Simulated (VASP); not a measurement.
# AlN (I-4) in VASP: notebook, part 2 of 2

VASP 6.6.1. Earlier steps stand in the parts before.

## (3) Relaxation of cell and atoms, PBE

INCAR

```
PREC     = Accurate       # precision mode
ENCUT    = 600            # plane-wave cutoff, eV
EDIFF    = 1E-7           # SCF threshold, eV
ISMEAR   = 0              # smearing method
SIGMA    = 0.1            # smearing width, eV
LREAL    = F              # projectors in reciprocal space
LASPH    = T              # aspherical terms in the spheres
NELM     = 60             # most SCF steps
ALGO     = Normal         # electronic algorithm
ISIF     = 3              # what is computed and relaxed
LWAVE    = F              # write WAVECAR
LCHARG   = F              # write CHGCAR
GGA      = PE             # functional
IBRION   = 2              # ionic algorithm
NSW      = 90             # ionic steps
EDIFFG   = -0.04          # ionic threshold
```

KPOINTS

```
Automatic mesh
0
Gamma
  6 6 6
```

POSCAR

```
AlN
1.0
   -2.5534199700      2.5534199700      2.5448905800
    2.5534199700     -2.5534199700      2.5448905800
    2.5534199700      2.5534199700     -2.5448905800
Al N
4 4
Direct
    0.3766555500      0.3298773600      0.2497284300
    0.0801489200      0.1269271200      0.7502715700
    0.6701226400      0.9198510800      0.0467782000
    0.8730728800      0.6233444500      0.9532218000
    0.0798773600      0.3301489200      0.4532218000
    0.8769271200      0.6266555500      0.5467782000
    0.3733444500      0.9201226400      0.2502715700
    0.6698510800      0.1230728800      0.7497284300
```

Potentials or basis: VASP PAW PBE potentials, release 64 (Al, N).

On the command line:

```console
$ cat potpaw_PBE.64/Al/POTCAR potpaw_PBE.64/N/POTCAR > POTCAR
$ mpirun -np 1 vasp_std > vasp.out
```

Run time: 38 min. Hardware: 1 thread of Intel Xeon Platinum 8259CL at 2.50GHz (Skylake/Cascade Lake), shared host; peak memory 0.24 GiB.

The run converged. Its results:

| Quantity | Value |
| --- | --- |
| Free energy | -57.8431 eV |
| Relaxed volume | 13.14 Å³/atom |
| Relaxed cell | a = 5.150 Å, b = 5.150 Å, c = 5.150 Å, α = 109.50°, β = 109.50°, γ = 109.41° |
| Space group after relaxing (to 0.1 Å) | I-43m (No. 217) |
| Energy gained by relaxing | 2504.6 meV/atom |
| Ionic steps | 71 |
| Pressure after relaxing | 0.0 GPa |
| Largest force after relaxing | 0.028 eV/Å |
| Band gap on the k mesh | 2.98 eV (least direct gap 3.51 eV) |

Forces on the atoms (eV/Å):
```
Al  -0.005 -0.008 -0.003
Al   0.005  0.008 -0.003
Al  -0.008  0.005  0.003
Al   0.008 -0.005  0.003
N   -0.013  0.008 -0.023
N    0.013 -0.008 -0.023
N   -0.008 -0.013  0.023
N    0.008  0.013  0.023
```

Stress tensor (GPa, compression positive):
```
0.00 0.00 0.00
0.00 0.00 0.00
0.00 0.00 0.08
```

Step by step:
```
step  energy change (eV)  largest force (eV/Å)  pressure (GPa)  volume (Å³)
   1              0.0000               13.0580           98.14        66.37
   3             -9.2633                2.8660            6.74        90.06
   5             -9.3400                2.7373           12.01        86.55
   7            -10.0380                1.4925           -1.98        93.00
   9            -11.2247                2.1513           10.33        94.43
  11            -11.4445                1.9477            8.00        95.26
  13            -12.7265                3.1355           11.28       104.36
  15            -13.5747                4.4082            4.95       118.59
  17            -14.1108                2.9789           -5.73       125.73
  19            -14.7386                1.7656           -3.25       122.74
  21            -14.9822                1.2454            0.35       119.98
  23            -15.0497                1.2621            1.14       119.71
  25            -15.5551                0.7986            4.80       119.25
  27            -15.1577                4.4885           14.96       116.31
  29            -15.9684                1.8880            9.94       118.49
  31            -16.2967                1.7237            5.16       121.66
  33            -16.3329                1.8081            2.54       123.36
  35            -16.5741                1.0229            0.62       124.58
  37            -16.6487                1.5817           -0.86       125.80
  39            -16.9083                0.3670           -2.35       126.33
  41            -17.0416                0.4712            3.01       120.63
  43            -17.0777                0.5077            4.85       118.48
  45            -17.2971                0.6107            3.45       116.64
  47            -17.4560                1.6765           -5.24       106.95
  49            -17.6129                1.2042           -2.39       110.67
  51            -17.6660                1.5227          -12.53       102.77
  53            -17.9811                1.2901           -6.16       103.90
  55            -18.5567                1.0448            2.60        93.23
  57            -18.7741                0.7086            3.57        93.10
  59            -19.0742                0.6286            0.78        97.10
  61            -19.4030                1.0749           -1.61       103.37
  63            -19.7319                0.7466           -1.14       104.79
  65            -19.9583                0.4428            1.34       104.16
  67            -20.0236                0.3955           -1.00       105.74
  69            -20.0356                0.0807           -0.01       105.20
  71            -20.0365                0.0282            0.03       105.16
```

Final structure:
```
Al N
1.0
    -2.97226    2.97226    2.97585
     2.97226   -2.97226    2.97585
     2.97226    2.97226   -2.97585
Al N
4 4
Cartesian
  0.9455 0.9453 0.9459
  2.0267 2.0269 3.9218
  0.9453 4.9990 -0.9459
  2.0269 -2.0267 2.0299
  0.9868 0.9849 -0.9833
  1.9855 1.9873 1.9925
  1.9873 -1.9855 3.9592
  0.9849 4.9577 0.9833
```

Levels at points of the mesh, in eV from the valence-band top:
| k point | band 12 | band 13 | band 14 | band 15 | band 16 | band 17 | band 18 | band 19 | band 20 | band 21 |
| --- | --- | --- | --- | --- | --- | --- | --- | --- | --- | --- |
| (0.00, 0.00, 0.00) | -1.97 | -1.96 | -0.54 | -0.53 | -0.53 | 2.98 | 6.30 | 6.32 | 8.53 | 8.56 |
| (0.50, 0.00, 0.00) | -1.73 | -1.35 | -0.87 | -0.57 | -0.50 | 5.11 | 5.53 | 5.84 | 7.75 | 7.96 |
| (0.50, 0.50, 0.00) | -1.73 | -1.36 | -0.87 | -0.57 | -0.50 | 5.10 | 5.54 | 5.83 | 7.76 | 7.97 |
| (0.50, 0.50, 0.50) | -2.43 | -2.42 | -0.01 | -0.01 | 0.00 | 5.77 | 6.94 | 6.94 | 6.94 | 6.99 |

Caveat: the volume moved by over 15 % at a fixed basis, so the end points are rough. A k mesh can miss the band edges.

## (4) Single point, PBE, collinear spin, ferromagnetic start

INCAR

```
PREC = Accurate
ENCUT = 520
EDIFF = 1E-7
ISMEAR = 0
SIGMA = 0.1
LREAL = F
LASPH = T
NELM = 150
ALGO = Normal
ISIF = 2
LWAVE = F
LCHARG = F
ISPIN = 2
MAGMOM = 0 0 0 0 1 1 1 1
LORBIT = 11
GGA = PE
NBANDS = 30
```

KPOINTS

```
regular mesh
0
Gamma
  6 6 6
```

POSCAR is that of step 3.

Potentials or basis: VASP PAW PBE potentials, release 64 (Al, N).

On the command line:

```console
$ cat potpaw_PBE.64/Al/POTCAR potpaw_PBE.64/N/POTCAR > POTCAR
$ mpirun -np 1 vasp_std > vasp.out
```

OUTCAR:

```text
PREC = Accurate
   ENCUT = 520
   EDIFF = 1E-7
   ISMEAR = 0
   LREAL = F
   LASPH = T
   NELM = 150
   ISIF = 2
   ISPIN = 2
   LORBIT = 11
   GGA = PE

 ion  position               nearest neighbor table
   1  0.377  0.330  0.250-   7 1.81   5 1.82   6 1.82   2 1.83   3 2.65   4 2.65   4 2.66   3 2.66
                             3 3.05   4 3.05   4 3.08   3 3.08   2 3.14   2 3.14
   2  0.080  0.127  0.750-   8 1.81   6 1.82   5 1.82   1 1.83   4 2.65   3 2.65   4 2.66   3 2.66
                             3 3.05   4 3.05   3 3.08   4 3.08   1 3.14   1 3.14
   3  0.670  0.920  0.047-   5 1.81   7 1.82   8 1.82   4 1.83   1 2.65   2 2.65   2 2.66   1 2.66
                             1 3.05   2 3.05   2 3.08   1 3.08   4 3.14   4 3.14
   4  0.873  0.623  0.953-   6 1.81   7 1.82   8 1.82   3 1.83   2 2.65   1 2.65   2 2.66   1 2.66
                             1 3.05   2 3.05   1 3.08   2 3.08   3 3.14   3 3.14
[... 1750 lines left out ...]
      2.03520     -0.75711      2.65482         0.486710      2.262813     -1.261489
      0.51822      3.31053      0.10993        -0.486710     -2.262813     -1.261489
 -----------------------------------------------------------------------------------
    total drift:                                0.000041     -0.000037      0.000001

  FREE ENERGIE OF THE ION-ELECTRON SYSTEM (eV)
  ---------------------------------------------------
  free  energy   TOTEN  =       -37.8002581568 eV

  energy  without entropy=      -37.7930203430  energy(sigma->0) =      -37.79663925

 total charge

# of ion       s       p       d       tot
------------------------------------------
    1        0.495   0.615   0.000   1.109
    2        0.495   0.615   0.000   1.109
    3        0.495   0.615   0.000   1.109
    4        0.495   0.615   0.000   1.109
    5        1.291   2.528   0.000   3.819
    6        1.291   2.528   0.000   3.819
    7        1.291   2.528   0.000   3.819
    8        1.291   2.528   0.000   3.819
--------------------------------------------------
tot          7.141  12.571   0.000  19.711

 magnetization (x)

# of ion       s       p       d       tot
------------------------------------------
    1       -0.000  -0.000   0.000  -0.000
    2       -0.000  -0.000   0.000  -0.000
    3       -0.000  -0.000   0.000  -0.000
    4       -0.000  -0.000   0.000  -0.000
    5       -0.000  -0.000   0.000  -0.000
    6       -0.000  -0.000   0.000  -0.000
    7       -0.000  -0.000   0.000  -0.000
    8       -0.000  -0.000   0.000  -0.000
--------------------------------------------------
tot         -0.000  -0.000   0.000  -0.000
```

Wall time 2.8 min (1 thread of Intel Xeon Platinum 8259CL at 2.50GHz (Skylake/Cascade Lake), shared host); peak memory 0.29 GiB.

Results:

```yaml
Free_energy: -37.8003 eV
Pressure: 98.3 GPa
Largest_force: 13.059 eV/Å
Band_gap_on_the_k_mesh: zero (filled and empty bands overlap)
Net_moment: 0.00 μB per cell
Valence_electrons_inside_the_program's_atomic_spheres: Al 1.11; N 3.82
```

Forces on the atoms (eV/Å):
```
Al   8.640  9.636  1.746
Al  -8.640 -9.636  1.746
Al   9.636 -8.640 -1.746
Al  -9.636  8.640 -1.746
N    2.263 -0.487  1.261
N   -2.263  0.487  1.261
N    0.487  2.263 -1.261
N   -0.487 -2.263 -1.261
```

Levels at points of the mesh, in eV from the Fermi level:
Spin up:
```
           k point  band 14  band 15  band 16  band 17  band 18  band 19
(0.00, 0.00, 0.00)    -3.29    -1.97    -1.62     0.84     0.84     4.00
(0.50, 0.00, 0.00)    -3.73    -1.53    -0.98     0.39     0.64     3.48
(0.50, 0.50, 0.00)    -3.59    -1.96    -0.58     0.45     1.60     1.90
(0.50, 0.50, 0.50)    -2.61    -0.01     0.25     0.43     0.43     1.70
```
Spin down:
```tsv
k point	band 14	band 15	band 16	band 17	band 18	band 19
(0.00, 0.00, 0.00)	-3.29	-1.97	-1.62	0.84	0.84	4.00
(0.50, 0.00, 0.00)	-3.73	-1.53	-0.98	0.39	0.64	3.48
(0.50, 0.50, 0.00)	-3.59	-1.96	-0.58	0.45	1.60	1.89
(0.50, 0.50, 0.50)	-2.61	-0.01	0.25	0.43	0.43	1.70
```

Caveat: the stress differs along the axes, from 59 to 118 GPa; semilocal functionals underestimate gaps, and a narrow one can read as zero; forces of over 1 eV/Å act on the atoms, so gaps and moduli don't describe the material at rest.

## (5) Summary

| task | spin | cell | cutoff (eV) | gap on the mesh (eV) | pressure (GPa) | largest force (eV/Å) |
| --- | --- | --- | --- | --- | --- | --- |
| single point | off | as given | 520 | none | 98.3 | 13.06 |
| relaxation of cell and atoms | off | relaxed | 600 | 2.98 | 0.0 | 0.03 |
| single point | collinear, ferromagnetic start | as given | 520 | none | 98.3 | 13.06 |

Alike in all rows: level PBE; potentials or basis VASP PAW PBE potentials, release 64 (Al, N); k mesh 6 × 6 × 6; smearing gaussian 0.1 eV.

Caveats: the stress differs along the axes, from 59 to 118 GPa (at least some runs); semilocal functionals underestimate gaps, and a narrow one can read as zero (at least some runs); forces of over 1 eV/Å act on the atoms, so gaps and moduli don't describe the material at rest (at least some runs); the volume moved by over 15 % at a fixed basis, so the end points are rough (at least some runs).

Absolute energies hang on the potentials; compare differences alone.
